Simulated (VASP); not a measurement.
SiC: G0W0 quasiparticle levels with PBE

The system is SiC.

```
CELL_PARAMETERS angstrom
3.19837 0.00000 0.00000
-1.59919 2.76987 0.00000
0.00000 0.00000 5.01742
ATOMIC_POSITIONS crystal
Si 0.33333 0.66667 0.99779
Si 0.66667 0.33333 0.49779
C 0.33333 0.66667 0.37721
C 0.66667 0.33333 0.87721
```

```yaml
Program: VASP 6.6.1
Task: G0W0 quasiparticle levels
Functional: PBE
Potentials_or_basis: VASP PAW PBE potentials, release 64 (Si_GW, C_GW)
Cutoff: 500 eV
k_mesh: 6 × 6 × 4
Occupations: gaussian, width 0.01 eV
Spin: no spin polarisation
Dipole_correction: no
GW_scheme: G0W0
GW_iterations: 1
Cutoff_of_the_response_function: 150
Frequency_points: 96
Empty_bands: 185
Further_INCAR_settings: ALGO = EVGW0; EDIFF = 1e-08; NBANDS = 193
```

* Quasiparticle gap: 3.00 eV
* Least direct quasiparticle gap: 4.36 eV
* Band gap of the starting levels on the mesh: 2.20 eV
* Least direct gap of the starting levels on the mesh: 3.40 eV

It took 44 min on 1 thread of Intel Xeon 8259CL, on a shared host, peak memory 0.93 GiB.

Caveat: the k points lie up to 0.38 Å⁻¹ apart; bands, screening cutoff and mesh are small and nothing is extrapolated, so the quasiparticle values aren't converged.
